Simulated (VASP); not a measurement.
A run of VASP 6.6.1:

Contents of INCAR:

```
ALGO = Normal
EDIFF = 1E-6
ENCUT = 500
GGA = PE
GGA_COMPAT = False
ISIF = 2
ISMEAR = 0
LASPH = True
LCHARG = False
LREAL = False
LWAVE = False
NBANDS = 20
NELM = 120
PREC = Accurate
SIGMA = 0.01
```

File KPOINTS:

```
k-points
0
Gamma
  6 6 2
```

Contents of POSCAR:

```
SnSe2
1.0
    3.8251493285      0.0000000000      0.0000000000
   -1.9125746643      3.3126764918      0.0000000000
    0.0000000000      0.0000000000      6.2270790148
Sn Se
1 2
Direct
    0.0000000000      0.0000000000      0.0000000000
    0.3333333333      0.6666666667      0.2530782257
    0.6666666667      0.3333333333      0.7469217743
```

Potentials or basis: VASP PAW PBE potentials, release 64 (Sn_d, Se).

Command:

```console
$ cat potpaw_PBE.64/Sn_d/POTCAR potpaw_PBE.64/Se/POTCAR > POTCAR
$ mpirun -np 1 vasp_std > vasp.out
```

Hardware: 1 thread of Intel Xeon 8481C, with other jobs on the host.

Estimate the wall time of this run.

Wall time 25 s on 1 thread of Intel Xeon 8481C (shared host), peak memory 0.19 GiB. Counts: scf iterations 12, k points 14.
